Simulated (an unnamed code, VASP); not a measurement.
Na3HSe: VASP beside the unnamed code

```
Na H Se
1.0
     4.55901    0.00000    0.00000
     0.00000    4.55901    0.00000
     0.00000    0.00000    4.55901
Na H Se
3 1 1
Direct
  0.00000 0.50000 0.50000
  0.50000 0.00000 0.50000
  0.50000 0.50000 0.00000
  0.50000 0.50000 0.50000
  0.00000 0.00000 0.00000
```

Alike in both runs: task single point; functional PBE; k mesh 4 × 4 × 4; occupations gaussian, width 0.1 eV; no spin polarisation.

|  | VASP | unnamed code |
| --- | --- | --- |
| version | VASP 6.6.1 | unnamed code |
| potentials or method | VASP PAW PBE potentials, release 64 (Na_pv, H, Se) | scalar-relativistic, plane waves, PAW |
| plane-wave cutoff (eV) | 520 | 420 |
| valence electrons in the cell | 28 | 44 |

|  | VASP | unnamed code | unnamed code less VASP |
| --- | --- | --- | --- |
| gap on the k mesh at the Fermi level (eV) | 2.75 | 2.75 | -0.001 |
| least direct gap on the mesh (eV) | 2.89 | 2.89 | -0.001 |
| pressure (GPa) | -0.2 | -0.2 | -0.02 |

VASP's potentials hold 28 valence electrons a cell and the unnamed code's 44, so a difference there can come from the potentials and not from the codes.

Run times:

|  | VASP | unnamed code |
| --- | --- | --- |
| wall time | not given | 0.71 s |
| run on | 1 core | 2 threads |
| processor | Intel Xeon Platinum 8259CL (Skylake/Cascade Lake) | Arm Neoverse V2 |
| launch command | `mpirun -np 1 vasp_std > vasp.out` | `dft run input.yaml --threads 2 --pin off --max-ram 5120MiB --backend cpu --events-out ev --progress --plain --runs-dir out` |

Each run was timed once on a shared host, so it is rough. A time includes anything else that the run computed. The unnamed code was a development build. These times show the scale of the cost.
